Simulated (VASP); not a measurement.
Input of a VASP 6.6.1 run:

INCAR

```
PREC = Accurate ; ENCUT = 600
EDIFF = 1E-6 ; ISMEAR = 1
SIGMA = 0.05 ; LREAL = F
LASPH = T ; NELM = 120
ALGO = Normal ; ISIF = 2
LWAVE = F ; LCHARG = F
GGA = PS ; NBANDS = 24
GGA_COMPAT = F
```

The input KPOINTS:

```
regular mesh
0
Gamma
  7 7 3
```

File POSCAR:

```
ZnCu2
1.0
    2.5838260000      0.0000000000      0.0000000000
   -1.2919130000      2.2376590000      0.0000000000
    0.0000000000      0.0000000000      6.2933740000
Zn Cu
1 2
Direct
    0.0000000000      0.0000000000      0.0000000000
    0.3333333333      0.6666666667      0.6621410000
    0.6666666667      0.3333333333      0.3378590000
```

Potentials or basis: VASP PAW PBE potentials, release 64 (Zn, Cu).

The run is started by

```bash
$ cat potpaw_PBE.64/Zn/POTCAR potpaw_PBE.64/Cu/POTCAR > POTCAR
$ mpirun -np 1 vasp_std > vasp.out
```

Q: What does it give for the band gap on the k mesh?

A: Zero (bands 17 and 18 overlap by 4.47 eV).

Q: Predict the largest force.

A: 0.035 eV/Å.

Stress tensor (GPa, compression positive):
```
 0.55  0.00  0.00
 0.00  0.55  0.00
 0.00  0.00 -3.61
```

Caveat: the k points lie up to 0.40 Å⁻¹ apart, too coarse for converged energies and pressures of a metal; the PAW data sets were made with another functional, which shifts forces and pressure a little.

Run time: the PBEsol single point behind this (3 atoms in its input) took 20 s of wall time on one MPI rank of Intel Xeon 8481C. The host was shared, so the time is rough.
